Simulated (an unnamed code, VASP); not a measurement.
**V in VASP and in the unnamed code**

```
V
1.0
     0.00000    1.89638    1.89638
     1.89638    0.00000    1.89638
     1.89638    1.89638    0.00000
V
1
Direct
  0.00000 0.00000 0.00000
```

Alike in both runs: task single point; functional PBEsol; k mesh 8 × 8 × 8; occupations gaussian, width 0.1 eV; collinear spin.

|  | VASP | unnamed code |
| --- | --- | --- |
| version | VASP 6.6.1 | unnamed code |
| potentials or method | VASP PAW PBE potentials, release 64 (V_sv) | scalar-relativistic, plane waves, PAW |
| plane-wave cutoff (eV) | 500 | 420 |
| valence electrons in the cell | 13 | 13 |

|  | VASP | unnamed code | unnamed code less VASP |
| --- | --- | --- | --- |
| gap on the k mesh at the Fermi level (eV) | none | none | - |
| pressure (GPa) | -2.9 | -3.0 | -0.06 |
| net moment per atom (μB) | 0.00 | 0.00 | 0.000 |

VASP's potentials were made for PBE, not for PBEsol. A gap of «none» marks a metal or a gap that the smearing closes. The unnamed code's warnings: seeded moment not kept.
